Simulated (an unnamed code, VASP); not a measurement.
# AlFe3: VASP beside the unnamed code

```xyz
4
Lattice="0.0000 2.8678 2.8678 2.8678 0.0000 2.8678 2.8678 2.8678 0.0000" Properties=species:S:1:pos:R:3 pbc="T T T"
Fe    4.3016    4.3016    4.3016
Fe    1.4339    1.4339    1.4339
Fe    2.8678    2.8678    2.8678
Al    0.0000    0.0000    0.0000
```

Change from the starting cell: volume scaled by 0.98.

Alike in both runs: task single point; functional PBEsol; k mesh 8 × 8 × 8; occupations fermi-dirac, width 0.05 eV; collinear spin.

```csv
,VASP,unnamed code
version,VASP 6.6.1,unnamed code
potentials or method,"VASP PAW PBE potentials, release 64 (Fe, Al), cutoff 520 eV","all-electron LAPW, scalar-relativistic"
```

The unnamed code gave:

| Item | Value |
| --- | --- |
| gap on the k mesh at the Fermi level (eV) | none |
| pressure (GPa) | -6.8 |
| net moment per atom (μB) | 1.49 |
| size of the moment on the site where the two differ most (μB) | 0.10 |

Question: Which values does VASP return?

Answer: gap on the k mesh at the Fermi level (eV): none; pressure (GPa): -6.6; net moment per atom (μB): 1.50; size of the moment on the site where the two differ most (μB): 0.06.

VASP's potentials were made for PBE, not for PBEsol. Site moments also hang on the region over which each program counts them. A gap of «none» marks a metal or a gap that the smearing closes. The unnamed code ran all-electron here, and VASP with PAW potentials.

Run times:

- unnamed code: 20 s of wall time on 4 threads of an Arm Neoverse V1, started by `dft run input.yaml --threads 4 --pin off --max-ram 12288MiB --backend cpu --events-out ev --progress --plain --runs-dir out`.

Each time is that of a single run on a host shared with other jobs, which can slow it. A run may also have computed things that aren't shown. The unnamed code was a development build.
